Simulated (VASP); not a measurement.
Wanted: the native input for a VASP 6.6.1 run.

- Task: relaxation of cell and atoms
- Functional: PBE
- Dispersion: D3(BJ)
- Potentials or basis: VASP PAW PBE potentials, release 64 (Si)
- Cutoff: 500 eV
- k mesh: 12 × 12 × 12
- Occupations: gaussian, width 0.02 eV
- Spin: no spin polarisation
- Dipole correction: no
- Further INCAR settings: ALGO = Normal; EDIFF = 1e-07; IBRION = 2; EDIFFG = -0.002; NSW = 100; ISIF = 3

The structure of Si lies in POSCAR:

```
Si
1.0
    0.0000000000      2.7107482459      2.7107482459
    2.7107482459      0.0000000000      2.7107482459
    2.7107482459      2.7107482459      0.0000000000
Si
2
Direct
    0.5000000000      0.5000000000      0.5000000000
    0.7500000000      0.7500000000      0.7500000000
```

The input as run:

INCAR

```
PREC = Accurate ; ENCUT = 500
EDIFF = 1E-7 ; ISMEAR = 0
SIGMA = 0.02 ; LREAL = F
LASPH = T ; NELM = 120
ALGO = Normal ; ISIF = 3
LWAVE = F ; LCHARG = F
GGA = PE ; IVDW = 12
IBRION = 2 ; NSW = 100
EDIFFG = -0.002 ; GGA_COMPAT = F
NELMIN = 4
```

KPOINTS

```
Automatic mesh
0
Gamma
  12 12 12
```

Potentials or basis: VASP PAW PBE potentials, release 64 (Si).

Command:

```bash
$ cat potpaw_PBE.64/Si/POTCAR > POTCAR
$ mpirun -np 1 vasp_std > vasp.out
```

Results of the run:

```json
{"Relaxed volume": "19.90 Å³/atom", "Relaxed cell": "a = 3.832 Å, b = 3.832 Å, c = 3.832 Å, α = 60.00°, β = 60.00°, γ = 60.00°", "Space group after relaxing (to 0.1 Å)": "Fd-3m (No. 227)", "Energy gained by relaxing": "0.0 meV/atom", "Ionic steps": "3", "Pressure after relaxing": "0.0 GPa", "Band gap on the k mesh": "0.56 eV (least direct gap 2.57 eV)", "Dispersion energy per atom": "-0.316 eV"}
```

It took 23 s on 1 thread of Intel(R) Xeon(R) Processor (Emerald Rapids), with other jobs on the host, peak memory 0.16 GiB.
